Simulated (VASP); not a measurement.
Crystal: Dy3GaS2.

```
Dy Ga S
1.0
     4.91990    0.00000    0.00000
    -2.45995    4.26076    0.00000
     0.00000    0.00000    7.84387
Dy Ga S
3 1 2
Direct
  0.66667 0.33333 0.64463
  0.33333 0.66667 0.35537
  0.00000 0.00000 0.50000
  0.00000 0.00000 0.00000
  0.66667 0.33333 0.25459
  0.33333 0.66667 0.74541
```

The cell was generated, and may not be a known phase.

| Item | Value |
| --- | --- |
| Program | VASP 6.6.1 |
| Task | relaxation of cell and atoms |
| Functional | PBE |
| Potentials or basis | VASP PAW PBE potentials, release 64 (Dy_3, Ga_d, S), 4f in core |
| Cutoff | 500 eV |
| k mesh | 4 × 4 × 2 |
| Occupations | gaussian, width 0.2 eV |
| Spin | no spin polarisation |

At the start: pressure -2.0 GPa; volume 27.40 Å³/atom.

Question: Where does the relaxation end?

Answer: Over 31 steps the energy falls by 900.5 meV/atom and the volume is 21.68 Å³/atom (-20.9 %); space group P-3m1 (No. 164, to 0.1 Å) before and after.

Step by step:
| step | energy change (eV) | largest force (eV/Å) | pressure (GPa) | volume (Å³) |
| --- | --- | --- | --- | --- |
| 1 | 0.0000 | 1.1582 | -1.99 | 164.43 |
| 2 | -0.6244 | 1.5451 | -1.43 | 156.29 |
| 3 | -1.5768 | 4.9330 | 7.94 | 131.30 |
| 4 | -1.6278 | 3.4862 | 3.82 | 137.68 |
| 5 | -1.6483 | 4.0993 | 5.57 | 134.62 |
| 6 | -1.8528 | 4.1393 | 5.53 | 133.82 |
| 7 | -2.3751 | 4.3620 | 5.81 | 131.29 |
| 8 | -2.9095 | 5.5146 | 9.39 | 125.57 |
| 9 | -3.4717 | 4.4809 | 7.19 | 126.34 |
| 10 | -4.4994 | 2.1313 | 3.19 | 128.61 |
| 11 | -3.4735 | 3.6509 | 7.48 | 132.89 |
| 12 | -4.6519 | 1.2523 | 2.63 | 129.65 |
| 13 | -4.6741 | 0.6740 | 2.60 | 130.18 |
| 14 | -4.8558 | 0.7256 | 0.95 | 131.08 |
| 15 | -5.0048 | 0.7432 | -1.30 | 132.61 |
| 16 | -5.0140 | 0.7337 | -1.76 | 133.01 |
| 17 | -5.0146 | 0.7300 | -1.88 | 133.12 |
| 18 | -5.0466 | 0.7021 | -1.41 | 131.97 |
| 19 | -5.1142 | 0.6112 | 0.17 | 128.53 |
| 20 | -5.1011 | 0.4643 | 4.17 | 121.79 |
| 21 | -5.1346 | 0.5234 | 1.77 | 125.57 |
| 22 | -5.1763 | 0.4679 | 1.33 | 126.18 |
| 23 | -5.2612 | 0.4809 | 0.19 | 127.99 |
| 24 | -5.2881 | 0.5156 | -1.69 | 131.66 |
| 25 | -5.2979 | 0.5212 | -1.10 | 130.41 |
| 26 | -5.3448 | 0.4369 | -0.60 | 129.82 |
| 27 | -5.3896 | 0.1993 | 1.01 | 128.21 |
| 28 | -5.3915 | 0.2038 | 0.69 | 128.50 |
| 29 | -5.3996 | 0.1330 | 0.10 | 129.62 |
| 30 | -5.4014 | 0.0851 | -0.32 | 130.48 |
| 31 | -5.4032 | 0.0384 | -0.08 | 130.08 |

Final structure:
```
Dy Ga S
1.0
     5.18577    0.00000    0.00000
    -2.59288    4.49101    0.00000
     0.00000    0.00000    5.58542
Dy Ga S
3 1 2
Direct
  0.66667 0.33333 0.85362
  0.33333 0.66667 0.14638
  0.00000 0.00000 0.50000
  0.00000 0.00000 0.00000
  0.66667 0.33333 0.36795
  0.33333 0.66667 0.63205
```

Caveat: the k points lie up to 0.56 Å⁻¹ apart in the final cell; the volume moved by over 15 % at a fixed basis, so the end points are rough; the run has no spin polarisation; the relaxation stopped at a loose force limit of 0.08 eV/Å, so its end isn't a converged minimum.

Run time: the PBE cell relaxation behind this (6 atoms in its input) took 17 min of wall time on one MPI rank of Intel Xeon Platinum 8488C (Sapphire Rapids). Command: `mpirun -np 1 vasp_std > vasp.out`. The host was shared, so the time is rough.
